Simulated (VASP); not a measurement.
A run of VASP 6.6.1 is set up as follows.

INCAR

```
  PREC = Accurate
  ENCUT = 500
  EDIFF = 1E-6
  ISMEAR = 1
  SIGMA = 0.0135
  LREAL = F
  LASPH = T
  NELM = 120
  ALGO = Normal
  ISIF = 2
  LWAVE = F
  LCHARG = F
  GGA = PE
  NBANDS = 26
  GGA_COMPAT = F
```

KPOINTS

```
regular mesh
0
Gamma
  4 4 4
```

POSCAR

```
KScSb3
1.0
    4.9265420000      0.0000000000      0.0000000000
    0.0000000000      4.9265420000      0.0000000000
    0.0000000000      0.0000000000      4.9265420000
K Sb Sc
1 3 1
Direct
    0.5000000000      0.5000000000      0.5000000000
    0.5000000000      0.0000000000      0.0000000000
    0.0000000000      0.5000000000      0.0000000000
    0.0000000000      0.0000000000      0.5000000000
    0.0000000000      0.0000000000      0.0000000000
```

Potentials or basis: VASP PAW PBE potentials, release 64 (K_sv, Sb, Sc_sv).

The run is started by

```bash
$ cat potpaw_PBE.64/K_sv/POTCAR potpaw_PBE.64/Sb/POTCAR potpaw_PBE.64/Sc_sv/POTCAR > POTCAR
$ mpirun -np 1 vasp_std > vasp.out
```

(1) Predict the pressure.

(2) Predict the band gap on the k mesh.

Results:

(1) 25.7 GPa.

(2) zero (an odd number of electrons rules out a gap without spin polarisation).

Caveat: the cell stands under pressure; spin-orbit coupling is left out, which moves the levels of the heavy elements; an odd number of electrons without spin polarisation forces a metal; a magnetic or distorted state may lie lower.

Run time: the PBE single point behind this (5 atoms in its input) needed 41 s of wall time on one MPI rank of Intel Xeon 8481C. The host was shared with other jobs, which can slow a run.
